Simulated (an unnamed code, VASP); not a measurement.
**Two plane-wave programs on Rh**

```
Rh
1.0
     1.43653    0.82938    1.85503
    -1.43653    0.82938    1.85503
     0.00000   -1.65876    1.85503
Rh
1
Direct
  0.00000 0.00000 0.00000
```

Alike in both runs: task relaxation of cell and atoms; functional PBEsol; k mesh 9 × 9 × 9; occupations gaussian, width 0.1 eV; no spin polarisation.

```csv
,VASP,unnamed code
version,VASP 6.6.1,unnamed code
potentials or method,"VASP PAW PBE potentials, release 64 (Rh_pv), cutoff 500 eV","scalar-relativistic, plane waves, PAW"
valence electrons in the cell,15,17
```

|  | VASP | unnamed code | unnamed code less VASP |
| --- | --- | --- | --- |
| gap on the k mesh at the Fermi level, each at its own relaxed structure (eV) | none | none | - |
| relaxed volume (Å³/atom) | 13.49 | 13.51 | +0.017 |
| relaxed cell length with the largest relative difference (Å) | 2.670 | 2.673 | +0.0028 |

VASP's potentials were made for PBE, not for PBEsol. A gap of «none» marks a metal or a gap that the smearing closes. VASP's potentials hold 15 valence electrons a cell and the unnamed code's 17, so a difference there can come from the potentials and not from the codes.
